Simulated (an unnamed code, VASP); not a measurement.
Sn2SeS3 in VASP and in the unnamed code

```
Sn Se S
1.0
     4.16676    0.00000    0.00000
    -2.08338    3.60852    0.00000
     0.00000    0.00000    8.93750
Sn Se S
2 1 3
Direct
  0.66667 0.33333 0.79833
  0.33333 0.66667 0.20167
  0.00000 0.00000 0.00000
  0.66667 0.33333 0.34317
  0.33333 0.66667 0.65683
  0.00000 0.00000 0.50000
```

Change from the starting cell: species swapped into the Eu2H3Cl type (P-3m1, No. 164).

Alike in both runs: task relaxation of cell and atoms; functional PBE; k mesh 12 × 12 × 4; occupations gaussian, width 0.1 eV; no spin polarisation.

|  | VASP | unnamed code |
| --- | --- | --- |
| version | VASP 6.6.1 | unnamed code |
| potentials or method | VASP PAW PBE potentials, release 64 (Sn_d, Se, S) | scalar-relativistic, plane waves, PAW |
| plane-wave cutoff (eV) | 600 | 420 |
| valence electrons in the cell | 52 | 62 |

The unnamed code gave:

| Item | Value |
| --- | --- |
| gap on the k mesh at the Fermi level, each at its own relaxed structure (eV) | none |
| relaxed volume (Å³/atom) | 22.44 |
| relaxed length of the cell vector where the two differ most in proportion (Å) | 9.094 |

**Question.** Estimate VASP's values.

**Answer.** gap on the k mesh at the Fermi level, each at its own relaxed structure (eV): none; relaxed volume (Å³/atom): 22.44; relaxed length of the cell vector where the two differ most in proportion (Å): 9.100.

A gap of «none» marks a metal or a gap that the smearing closes. VASP's potentials hold 52 valence electrons a cell and the unnamed code's 62, so a difference there can come from the potentials and not from the codes.

Time and hardware:

- unnamed code: 184 s of wall time on 1 thread of an Intel Xeon at 2.5 GHz (Skylake/Cascade Lake), started by `dft run input.yaml --threads 1 --pin off --max-ram 2560MiB --backend cpu --events-out ev --progress --plain --runs-dir out`.

Each run was timed once on a host shared with other jobs, which can slow it. The unnamed code's time covers its whole relaxation, of 4 steps. The unnamed code was a development build. These times show the scale of the cost.
